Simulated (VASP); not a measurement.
# ZnAu (P-6m2) in VASP: notebook, part 2 of 2

VASP 6.6.1.

### 5 Relaxation of cell and atoms, PBE

The input, INCAR:

```
SYSTEM = ZnAu
  PREC = Accurate
  ENCUT = 600
  EDIFF = 1E-7
  ISMEAR = 0
  SIGMA = 0.1
  LREAL = .False.
  LASPH = .True.
  NELM = 100
  ALGO = Normal
  ISIF = 3
  LWAVE = .False.
  LCHARG = .False.
  GGA = PE
  IBRION = 2
  NSW = 90
  EDIFFG = -0.04
```

The input, KPOINTS:

```
regular mesh
0
Gamma
  6 6 6
  0 0 0
```

The input, POSCAR:

```
ZnAu
1.0
    3.2774334204      0.0000000000      0.0000000000
   -1.6387167102      2.8383406013      0.0000000000
    0.0000000000      0.0000000000      3.1966400814
Zn Au
1 1
Direct
    0.0000000000      0.0000000000      0.0000000000
    0.6666666667      0.3333333333      0.5000000000
```

Potentials or basis: VASP PAW PBE potentials, release 64 (Zn, Au).

Started as:

```
> cat potpaw_PBE.64/Zn/POTCAR potpaw_PBE.64/Au/POTCAR > POTCAR
> mpirun -np 1 vasp_std > vasp.out
```

OUTCAR:

```text
SYSTEM = ZnAu
   PREC = Accurate
   ENCUT = 600
   EDIFF = 1E-7
   ISMEAR = 0
   LREAL = .False.
   LASPH = .True.
   NELM = 100
   ISIF = 3
   GGA = PE
   IBRION = 2
   NSW = 90
   EDIFFG = -0.04

 ion  position               nearest neighbor table
   1  0.000  0.000  0.000-   2 2.48   2 2.48   2 2.48   2 2.48   2 2.48   2 2.48
   2  0.667  0.333  0.500-   1 2.48   1 2.48   1 2.48   1 2.48   1 2.48   1 2.48

  LATTYP: Found a hexagonal cell.
 ALAT       =     3.2774334204
 C/A-ratio  =     0.9753485949

  Lattice vectors:

 A1 = (   3.2774334204,   0.0000000000,   0.0000000000)
 A2 = (  -1.6387167102,   2.8383406013,   0.0000000000)
 A3 = (   0.0000000000,   0.0000000000,   3.1966400814)

Analysis of symmetry for initial positions (statically):
=====================================================================
 Subroutine PRICEL returns:
 Original cell was already a primitive cell.

[... 192 lines left out ...]
     11       3.4872      2.00000
     12      11.8443      0.00000
     13      16.6783      0.00000
     14      16.6783      0.00000
[... 522 lines left out ...]
--------------------------------------- Ionic step        4  -------------------------------------------

 number of electron      22.9999992 magnetization

 Free energy of the ion-electron system (eV)
  ---------------------------------------------------
  ext. energy  EPLUGINS =         0.00000000
  ---------------------------------------------------
  free energy    TOTEN  =        -4.59781362 eV

  energy without entropy =       -4.59496968  energy(sigma->0) =       -4.59639165

 E-fermi :   5.3763     XC(G=0): -11.4245

 val. band max:        4.6896431052   @ k =   0.5000   0.0000   0.5000
 cond. band min:       5.4328221298   @ k =   0.1667   0.1667   0.3333
 fundamental gap:      0.7431790246
 Fermi energy:         5.3763319110

 k-point     1 :       0.0000    0.0000    0.0000
  band No.  band energies     occupation
      1      -4.0295      2.00000
      2      -2.3645      2.00000
      3      -1.9165      2.00000
      4      -1.9165      2.00000
      5      -1.8666      2.00000
      6      -1.8666      2.00000
      7       0.4705      2.00000
      8       0.6349      2.00000
      9       0.6349      2.00000
     10       1.5404      2.00000
     11       1.5404      2.00000
     12       9.0392      0.00000
     13      13.3282      0.00000
     14      13.3282      0.00000
[... 444 lines left out ...]
  FREE ENERGIE OF THE ION-ELECTRON SYSTEM (eV)
  ---------------------------------------------------
  free  energy   TOTEN  =        -4.5978136172 eV

  energy  without entropy=       -4.5949696826  energy(sigma->0) =       -4.59639165

 reached required accuracy - stopping structural energy minimisation
```

Run time: 79 s. Hardware: 1 thread of Oxide Virtual Turin-like, shared host; peak memory 0.14 GiB.

What came out:

| Item | Value |
| --- | --- |
| Free energy | -4.5978 eV |
| Relaxed volume | 18.12 Å³/atom |
| Relaxed cell | a = 3.483 Å, b = 3.483 Å, c = 3.449 Å, α = 90.00°, β = 90.00°, γ = 120.00° |
| Space group after relaxing (to 0.1 Å) | P-6m2 (No. 187) |
| Energy gained by relaxing | 262.0 meV/atom |
| Ionic steps | 4 |
| Pressure after relaxing | 0.1 GPa |
| Band gap on the k mesh | zero (an odd number of electrons rules out a gap without spin polarisation) |

Step by step:
| step | energy change (eV) | largest force (eV/Å) | pressure (GPa) | volume (Å³) |
| --- | --- | --- | --- | --- |
| 1 | 0.0000 | 0.0000 | 31.73 | 29.74 |
| 2 | -0.1869 | 0.0000 | -10.53 | 44.28 |
| 3 | -0.5239 | 0.0000 | -0.28 | 36.38 |
| 4 | -0.5240 | 0.0000 | 0.09 | 36.24 |

Final structure:
```yaml
crystal:
  lattice:
    - [3.48339, 0.00000, 0.00000]
    - [-1.74170, 3.01670, 0.00000]
    - [0.00000, 0.00000, 3.44894]
  atoms:
    - { symbol: Zn, position: [0.00000, 0.00000, 0.00000] }
    - { symbol: Au, position: [0.66667, 0.33333, 0.50000] }
```

Caveat: the k points lie up to 0.35 Å⁻¹ apart in the final cell, too coarse for converged energies and pressures of a metal; the volume moved by over 15 % at a fixed basis, so the end points are rough; spin-orbit coupling is left out, which moves the levels of the heavy elements.

### 6 Single point, PBE

This run uses another cell than the first one, of 19.22 Å³/atom.

The input, INCAR:

```
PREC = Accurate
ENCUT = 520
EDIFF = 1E-6
ISMEAR = 0
SIGMA = 0.1
LREAL = False
LASPH = True
NELM = 60
ALGO = Fast
ISIF = 2
LWAVE = False
LCHARG = False
GGA = PE
NBANDS = 18
```

The input, KPOINTS:

```
Automatic mesh
0
Gamma
  18 18 16
```

The input, POSCAR:

```
ZnAu
1.0
    3.9695925993      0.0000000000      0.0000000000
   -1.9847962996      3.4377680336      0.0000000000
    0.0000000000      0.0000000000      2.8173596407
Zn Au
1 1
Direct
    0.0000000000      0.0000000000      0.0000000000
    0.6666666667      0.3333333333      0.5000000000
```

Potentials or basis: VASP PAW PBE potentials, release 64 (Zn, Au).

Started as:

```
> cat potpaw_PBE.64/Zn/POTCAR potpaw_PBE.64/Au/POTCAR > POTCAR
> mpirun -np 1 vasp_std > vasp.out
```

It took 3.4 min on 1 thread of Oxide Virtual Turin-like, shared host; peak memory 0.32 GiB.

It converged, with:

```
Free energy            : -4.6221 eV
Pressure               : 0.4 GPa
Band gap on the k mesh : zero (an odd number of electrons rules out a gap without spin polarisation)
```

Levels at points of the mesh, in eV from the Fermi level:
| k point | band 9 | band 10 | band 11 | band 12 | band 13 | band 14 |
| --- | --- | --- | --- | --- | --- | --- |
| (0.00, 0.00, 0.00) | -4.93 | -3.32 | -3.32 | 4.66 | 4.66 | 6.13 |
| (0.50, 0.00, 0.00) | -4.03 | -3.54 | -3.28 | -3.28 | 1.33 | 5.98 |
| (0.00, 0.00, 0.50) | -3.85 | -3.85 | -3.07 | -0.33 | 8.03 | 8.03 |
| (0.50, 0.00, 0.50) | -3.74 | -3.05 | -0.36 | 0.04 | 2.44 | 3.39 |

Caveat: spin-orbit coupling is left out, which moves the levels of the heavy elements.

### 7 Summary

| task | cell | k mesh | cutoff (eV) | gap on the mesh (eV) | pressure (GPa) | relaxed volume (Å³/atom) |
| --- | --- | --- | --- | --- | --- | --- |
| single point | a = 3.277, b = 3.277, c = 3.197 Å, angles 90.0, 90.0, 120.0°, 2 atoms | 6 × 6 × 6 | 520 | none | 31.7 | - |
| single point | a = 3.515, b = 3.515, c = 3.386 Å, angles 90.0, 90.0, 120.0°, 2 atoms | 6 × 6 × 6 | 520 | none | 0.4 | - |
| relaxation of cell and atoms | relaxed from a = 2.909, b = 2.909, c = 4.362 Å, angles 90.0, 90.0, 120.0°, 2 atoms | 6 × 6 × 4 | 600 | none | 0.1 | 16.54 |
| relaxation of cell and atoms | relaxed from a = 3.277, b = 3.277, c = 3.197 Å, angles 90.0, 90.0, 120.0°, 2 atoms | 6 × 6 × 6 | 600 | none | 0.1 | 18.12 |
| single point | a = 3.970, b = 3.970, c = 2.817 Å, angles 90.0, 90.0, 120.0°, 2 atoms | 18 × 18 × 16 | 520 | none | 0.4 | - |

Alike in all rows: level PBE; potentials or basis VASP PAW PBE potentials, release 64 (Zn, Au); no spin polarisation; smearing gaussian 0.1 eV.

Caveats: some runs use coarse meshes; spin-orbit coupling is left out, which moves the levels of the heavy elements; the volume moved by over 15 % at a fixed basis, so the end points are rough (at least some runs).

Total energies depend on the potentials used, so only differences within one code and one set of settings carry meaning.

The gap in the log of VASP goes by the Fermi energy; the results here count the filled bands.